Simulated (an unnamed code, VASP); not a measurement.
# Two plane-wave programs on Ga2O3

```
Ga O
1.0
     1.38839    0.00000   -5.63998
     0.00000    3.03906    0.00000
    11.00614    0.00000    5.08104
Ga O
8 12
Direct
  0.21168 0.00000 0.84052
  0.76168 0.50000 0.34052
  0.63832 0.00000 0.65948
  0.18832 0.50000 0.15948
  0.30338 0.00000 0.40873
  0.75338 0.50000 0.90873
  0.64662 0.00000 0.09127
  0.09662 0.50000 0.59127
  0.96364 0.00000 0.91421
  0.51364 0.50000 0.41421
  0.88636 0.00000 0.58579
  0.43636 0.50000 0.08579
  0.51748 0.00000 0.92334
  0.06748 0.50000 0.42334
  0.33252 0.00000 0.57666
  0.88252 0.50000 0.07666
  0.21542 0.00000 0.24629
  0.66542 0.50000 0.74629
  0.73458 0.00000 0.25371
  0.18458 0.50000 0.75371
```

Alike in both runs: task single point; functional r2SCAN; k mesh 4 × 7 × 2; occupations gaussian, width 0.05 eV; no spin polarisation.

|  | VASP | unnamed code |
| --- | --- | --- |
| version | VASP 6.6.1 | unnamed code |
| potentials or method | VASP PAW PBE potentials, release 64 (Ga_d, O) | scalar-relativistic, plane waves, PAW |
| plane-wave cutoff (eV) | 520 | 500 |
| valence electrons in the cell | 176 | 176 |

The unnamed code gave:

```
gap on the k mesh at the Fermi level (eV)                     : 2.79
least direct gap on the mesh (eV)                             : 2.94
pressure (GPa)                                                : 0.6
traceless stress, the component that is largest in VASP (GPa) : 4.88
rms of the force components (eV/Å)                            : 0.427
```

Problem. Estimate VASP's values.

Solution. gap on the k mesh at the Fermi level (eV): 2.77; least direct gap on the mesh (eV): 2.92; pressure (GPa): 2.5; traceless stress, the component that is largest in VASP (GPa): 4.89; rms of the force components (eV/Å): 0.424.

VASP's potentials were made for PBE, not for r2SCAN. Atom by atom the forces differ by 0.034 eV/Å (rms over components). The functional is the same, so the differences come from potentials, cutoffs and numerics.

Run times:

- unnamed code: 19 s of wall time on 2 threads of an Intel Xeon 6975P-C (Granite Rapids), started by `dft run input.yaml --threads 2 --pin off --max-ram 5120MiB --backend cpu --events-out ev --progress --plain --runs-dir out`.

Each run was timed once on a host shared with other jobs, which can slow it. A time includes anything else that the run computed. The unnamed code was a development build.
